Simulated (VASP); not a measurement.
# Hg2H3F (Immm) in VASP: a series of runs

The runs below take Hg2H3F through single point, with PBE.

Program: VASP 6.6.1. These are calculated values, not measurements. Logs are shortened: lines on timing, memory, paths and dates and some standing lists are left out, and cuts for length are marked.

### 1 The cell of the first run

The structure is orthorhombic, space group Immm (No. 71). The conventional cell has a = 3.072 Å, b = 4.341 Å, c = 13.269 Å, α = 90.00°, β = 90.00°, γ = 90.00°. Within 2.5 Å of Hg (site symmetry mm2) lie 4 H at 1.86 to 2.10 Å. Within 2.8 Å of H (site symmetry mmm) lie 4 Hg at 2.10 Å and 2 F at 2.17 Å and 2 H at 2.48 Å. H (site symmetry mm2) has 2 Hg at 1.86 Å and 1 H at 2.48 Å within 2.5 Å. F (site symmetry mmm) has 2 H at 2.17 Å within 2.9 Å.

The cell was generated, and may not be a known phase.

### 2 Single point, PBE

Contents of INCAR:

```
SYSTEM = Hg2H3F
PREC = Accurate
ENCUT = 600
EDIFF = 1E-6
ISMEAR = 0
SIGMA = 0.15
LREAL = .False.
LASPH = .True.
NELM = 120
ALGO = Normal
ISIF = 2
LWAVE = .False.
LCHARG = .False.
GGA = PE
NBANDS = 26
GGA_COMPAT = .False.
```

Contents of KPOINTS:

```
regular mesh
0
Gamma
  4 4 4
  0 0 0
```

Contents of POSCAR:

```
Hg2H3F
1.0
   -1.5360319157      2.1703402112      6.6343591119
    1.5360319157     -2.1703402112      6.6343591119
    1.5360319157      2.1703402112     -6.6343591119
Hg H F
2 3 1
Direct
    0.6078824515      0.6078824515      0.0000000000
    0.3921175485      0.3921175485      0.0000000000
    0.5000000000      0.0000000000      0.5000000000
    0.3130865549      0.8130865549      0.5000000000
    0.6869134451      0.1869134451      0.5000000000
    0.0000000000      0.0000000000      0.0000000000
```

Potentials or basis: VASP PAW PBE potentials, release 64 (Hg, H, F).

The run is started by

```bash
$ cat potpaw_PBE.64/Hg/POTCAR potpaw_PBE.64/H/POTCAR potpaw_PBE.64/F/POTCAR > POTCAR
$ mpirun -np 1 vasp_std > vasp.out
```

OUTCAR:

```text
SYSTEM = Hg2H3F
   PREC = Accurate
   ENCUT = 600
   EDIFF = 1E-6
   ISMEAR = 0
   LREAL = .False.
   LASPH = .True.
   NELM = 120
   ISIF = 2
   GGA = PE

 ion  position               nearest neighbor table
   1  0.608  0.608  0.000-   5 1.86   5 1.86   3 2.10   3 2.10   2 2.86
   2  0.392  0.392  0.000-   4 1.86   4 1.86   3 2.10   3 2.10   1 2.86
   3  0.500  0.000  0.500-   2 2.10   1 2.10   1 2.10   2 2.10
   4  0.313  0.813  0.500-   2 1.86   2 1.86
   5  0.687  0.187  0.500-   1 1.86   1 1.86
   6  0.000  0.000  0.000-

  LATTYP: Found a body centered orthorhombic cell.
 ALAT       =     3.0720638314
 B/A-ratio  =     1.4129525494
 C/A-ratio  =     4.3191544681

  Lattice vectors:

 A1 = (  -1.5360319157,   2.1703402112,   6.6343591119)
 A2 = (   1.5360319157,  -2.1703402112,   6.6343591119)
 A3 = (   1.5360319157,   2.1703402112,  -6.6343591119)

Analysis of symmetry for initial positions (statically):
=====================================================================
 Subroutine PRICEL returns:
 Original cell was already a primitive cell.

 Routine SETGRP: Setting up the symmetry group for a
 body centered orthorhombic supercell.

 Subroutine GETGRP returns: Found  8 space group operations
 (whereof  8 operations were pure point group operations)
 out of a pool of  8 trial point group operations.

The static configuration has the point symmetry D_2h.

Analysis of symmetry for dynamics (positions and initial velocities):
=====================================================================
 Subroutine PRICEL returns:
 Original cell was already a primitive cell.

 Routine SETGRP: Setting up the symmetry group for a
 body centered orthorhombic supercell.

 Subroutine GETGRP returns: Found  8 space group operations
 (whereof  8 operations were pure point group operations)
 out of a pool of  8 trial point group operations.

The dynamic configuration has the point symmetry D_2h.

 Subroutine INISYM returns: Found  8 space group operations
 (whereof  8 operations are pure point group operations),
 and found     1 'primitive' translations

----------------------------------------------------------------------------------------

[... 92 lines left out ...]
   NELM   =    120;   NELMIN=  2; NELMDL= -5     # of ELM steps
   EDIFF  = 0.1E-05   stopping-criterion for ELM
   LREAL  =      F    real-space projection
   EDIFFG = 0.1E-04   stopping-criterion for IOM
   NSW    =      0    number of steps for IOM
   IBRION =     -1    ionic relax: 0-MD 1-quasi-New 2-CG
   NFREE  =      0    steps in history (QN), initial steepest desc. (CG)
   ISIF   =      2    stress and relaxation
   ISYM   =      2    0-nonsym 1-usesym 2-fastsym
   POTIM  = 0.5000    time-step for ionic-motion
   TEBEG  =    0.0;   TEEND  =   0.0 temperature during run
   PSTRESS=    0.0 pullay stress
   NELECT =      34.0000    total number of electrons
   NUPDOWN=      -1.0000    fix difference up-down
   EMIN   =  10.00;   EMAX   =-10.00  energy-range for DOS
   EFERMI =   0.00;   METHOD = LEGACY
   ISMEAR =     0;   SIGMA  =   0.15  broadening in eV -4-tet -1-fermi 0-gaus
   EFERMI_NEDOS =   21; number of points for ismear=-14 and -15
   IALGO  =     38    algorithm
   IMIX   =      4    mixing-type and parameters
     AMIX     =   0.40;   BMIX     =  1.00
     AMIX_MAG =   1.60;   BMIX_MAG =  1.00
  volume/ion in A,a.u.               =      14.74        99.50
  Fermi-wavevector in a.u.,A,eV,Ry     =   1.190252  2.249249 19.275360  1.416699
  Thomas-Fermi vector in A             =   2.326341
   LORBIT       =      0    0 simple, 1 ext, 2 COOP (PROOUT), +10 PAW based schemes
   GGA     = PE    functional components
   LHFCALC =     F    Hartree Fock is set to
   AEXX    =    0.0000 exact exchange contribution
   IVDW    =     0    specifies the selected vdW correction
   LEPSILON=     F    determine dielectric tensor
   LRPA    =     F    only Hartree local field effects (RPA)
 non-spin polarized calculation
 Gauss-broadening in eV      SIGMA  =   0.15
  energy-cutoff  :      600.00
  volume of cell :       88.47
 maximum number of plane-waves:      2968
 NGX is ok and might be reduce to    60
   NGX = 29   NGY = 29   NGZ = 29

 number of electron      34.0000000 magnetization

 Free energy of the ion-electron system (eV)
  ---------------------------------------------------
  ext. energy  EPLUGINS =         0.00000000
  ---------------------------------------------------
  free energy    TOTEN  =       -11.47940934 eV

  energy without entropy =      -11.45850984  energy(sigma->0) =      -11.46895959

 E-fermi :  -0.1782     XC(G=0):  -8.8894

 val. band max:       -0.2001771111   @ k =   0.5000   0.2500   0.0000
 cond. band min:      -0.1323431308   @ k =  -0.2500   0.2500   0.2500
 fundamental gap:      0.0678339803
 Fermi energy:        -0.1781506185

 k-point     1 :       0.0000    0.0000    0.0000
  band No.  band energies     occupation
      1     -20.4904      2.00000
      2      -9.7548      2.00000
      3      -8.8146      2.00000
      4      -7.8240      2.00000
      5      -6.9236      2.00000
      6      -6.8981      2.00000
[... 511 lines left out ...]
     25      11.3694      0.00000
     26      11.4053      0.00000

------------------------ aborting loop because EDIFF is reached ----------------------------------------

  FORCE on cell =-STRESS in cart. coord.  units (eV):
  Direction    XX          YY          ZZ          XY          YZ          ZX
  --------------------------------------------------------------------------------------
  -------------------------------------------------------------------------------------
  Total        0.4572193     -0.1123845      0.6070251      0.0000000      0.0000000      0.0000000
  in kB        8.2803381     -2.0353074     10.9933541      0.0000000      0.0000000      0.0000000
  external PRESSURE =       5.7461283 kB  Pullay stress =       0.0000000 kB

 VOLUME and BASIS-vectors are now :
 -----------------------------------------------------------------------------
  energy-cutoff  :      600.00
  volume of cell :       88.47
      direct lattice vectors                 reciprocal lattice vectors
    -1.536031916  2.170340211  6.634359112     0.000000000  0.230378628  0.075365230
     1.536031916 -2.170340211  6.634359112     0.325514070  0.000000000  0.075365230
     1.536031916  2.170340211 -6.634359112     0.325514070  0.230378628  0.000000000

 POSITION                                       TOTAL-FORCE (eV/Angst)
 -----------------------------------------------------------------------------------
      0.00000      0.00000      8.06582        -0.000000      0.000000      0.017152
      0.00000      0.00000      5.20290         0.000000     -0.000000     -0.017152
      0.00000      2.17034      0.00000         0.000000     -0.000000     -0.000000
      1.53603      0.00000      4.15426         0.000000      0.000000     -0.030168
     -0.00000      2.17034      2.48010        -0.000000     -0.000000      0.030168
      0.00000      0.00000      0.00000         0.000000     -0.000000     -0.000000
 -----------------------------------------------------------------------------------
    total drift:                                0.000000      0.000000     -0.000000

  FREE ENERGIE OF THE ION-ELECTRON SYSTEM (eV)
  ---------------------------------------------------
  free  energy   TOTEN  =       -11.4794093420 eV

  energy  without entropy=      -11.4585098445  energy(sigma->0) =      -11.46895959
```

stdout:

```text
POSCAR found type information on POSCAR HgH F
 POSCAR found :  3 types and       6 ions
 scaLAPACK will be used
 LDA part: xc-table for (Slater+PW92), standard interpolation
 POSCAR, INCAR and KPOINTS ok, starting setup
 FFT: planning ... GRIDC
 FFT: planning ... GRID_SOFT
 FFT: planning ... GRID
 WAVECAR not read
 entering main loop
```

Run time: 2.4 min. Hardware: 1 thread of Intel Xeon (Emerald Rapids), shared host; peak memory 0.46 GiB.

Results:

```
Free energy            : -11.4794 eV
Pressure               : 0.6 GPa
Largest force          : 0.030 eV/Å
Band gap on the k mesh : zero (bands 17 and 18 overlap by 0.18 eV)
```

Forces in eV/Å, atoms in the order of the input:
```
Hg   0.000  0.000  0.017
Hg   0.000  0.000 -0.017
H    0.000  0.000  0.000
H    0.000  0.000 -0.030
H    0.000  0.000  0.030
F    0.000  0.000  0.000
```

Caveat: the k points lie up to 0.52 Å⁻¹ apart; spin-orbit coupling is left out, which moves the levels of the heavy elements.

### 3 Single point, PBE

This run uses another cell than the first one, of 14.97 Å³/atom.

Contents of INCAR:

```
SYSTEM = Hg2H3F
ALGO = Normal
EDIFF = 1E-6
ENCUT = 600
GGA = PE
GGA_COMPAT = .FALSE.
ISIF = 2
ISMEAR = 0
LASPH = .TRUE.
LCHARG = .TRUE.
LELF = .TRUE.
LREAL = .FALSE.
LVHAR = .TRUE.
LWAVE = .FALSE.
NBANDS = 26
NELM = 120
PREC = Accurate
SIGMA = 0.15
```

Contents of KPOINTS:

```
k-points
0
G
  4 4 4
  0 0 0
```

Contents of POSCAR:

```
Hg2H3F
1.0
   -1.8373239553      1.7091543856      7.1520308818
    1.8373239553     -1.7091543856      7.1520308818
    1.8373239553      1.7091543856     -7.1520308818
Hg H F
2 3 1
Direct
    0.8775385539      0.3775385539      0.5000000000
    0.1224614461      0.6224614461      0.5000000000
    0.3404282327      0.3404282327      0.0000000000
    0.0000000000      0.0000000000      0.0000000000
    0.6595717673      0.6595717673      0.0000000000
    0.5000000000      0.0000000000      0.5000000000
```

Potentials or basis: VASP PAW PBE potentials, release 64 (Hg, H, F).

The run is started by

```bash
$ cat potpaw_PBE.64/Hg/POTCAR potpaw_PBE.64/H/POTCAR potpaw_PBE.64/F/POTCAR > POTCAR
$ mpirun -np 1 vasp_std > vasp.out
```

OUTCAR:

```text
SYSTEM = Hg2H3F
   EDIFF = 1E-6
   ENCUT = 600
   GGA = PE
   ISIF = 2
   ISMEAR = 0
   LASPH = .TRUE.
   LREAL = .FALSE.
   NELM = 120
   PREC = Accurate

 ion  position               nearest neighbor table
   1  0.878  0.378  0.500-   3 1.79   3 1.79   2 3.50
   2  0.122  0.622  0.500-   5 1.79   5 1.79   1 3.50
   3  0.340  0.340  0.000-   1 1.79   1 1.79
   4  0.000  0.000  0.000-
   5  0.660  0.660  0.000-   2 1.79   2 1.79
   6  0.500  0.000  0.500-

  LATTYP: Found a body centered orthorhombic cell.
 ALAT       =     3.4183087712
 B/A-ratio  =     1.0749900482
[... 718 lines left out ...]
  -------------------------------------------------------------------------------------
  Total       -0.0470954      0.4519363      0.2283902     -0.0000000      0.0000000      0.0000000
  in kB       -0.8399100      8.0599319      4.0731611     -0.0000000      0.0000000      0.0000000
  external PRESSURE =       3.7643943 kB  Pullay stress =       0.0000000 kB

 VOLUME and BASIS-vectors are now :
 -----------------------------------------------------------------------------
  energy-cutoff  :      600.00
  volume of cell :       89.84
      direct lattice vectors                 reciprocal lattice vectors
    -1.837323955  1.709154386  7.152030882     0.000000000  0.292542326  0.069910213
     1.837323955 -1.709154386  7.152030882     0.272134916  0.000000000  0.069910213
     1.837323955  1.709154386 -7.152030882     0.272134916  0.292542326  0.000000000

 POSITION                                       TOTAL-FORCE (eV/Angst)
 -----------------------------------------------------------------------------------
      0.00000      1.70915      5.40033         0.000000      0.000000      0.082540
      1.83732     -0.00000      1.75170        -0.000000     -0.000000     -0.082540
      0.00000      0.00000      4.86951         0.000000      0.000000     -0.021474
      0.00000      0.00000      0.00000         0.000000     -0.000000     -0.000000
      0.00000      0.00000      9.43456        -0.000000     -0.000000      0.021474
      0.00000      1.70915      0.00000         0.000000     -0.000000     -0.000000
 -----------------------------------------------------------------------------------
    total drift:                                0.000000      0.000000      0.000000

  FREE ENERGIE OF THE ION-ELECTRON SYSTEM (eV)
  ---------------------------------------------------
  free  energy   TOTEN  =       -11.7127482634 eV

  energy  without entropy=      -11.6786675725  energy(sigma->0) =      -11.69570792
```

It took 2.6 min on 1 thread of Intel Xeon 8481C, shared host; peak memory 0.57 GiB.

Results:

* Free energy: -11.7127 eV
* Pressure: 0.4 GPa
* Largest force: 0.083 eV/Å
* Band gap on the k mesh: zero (bands 17 and 18 overlap by 2.53 eV)

Forces in eV/Å, atoms in the order of the input:
```
Hg   0.000  0.000  0.083
Hg   0.000  0.000 -0.083
H    0.000  0.000 -0.021
H    0.000  0.000  0.000
H    0.000  0.000  0.021
F    0.000  0.000  0.000
```

Stress tensor (GPa, compression positive):
```
-0.08  0.00  0.00
 0.00  0.81  0.00
 0.00  0.00  0.41
```

Caveat: the k points lie up to 0.47 Å⁻¹ apart, too coarse for converged energies and pressures of a metal; spin-orbit coupling is left out, which moves the levels of the heavy elements.

The gap in the log of VASP goes by the Fermi energy; the results here count the filled bands.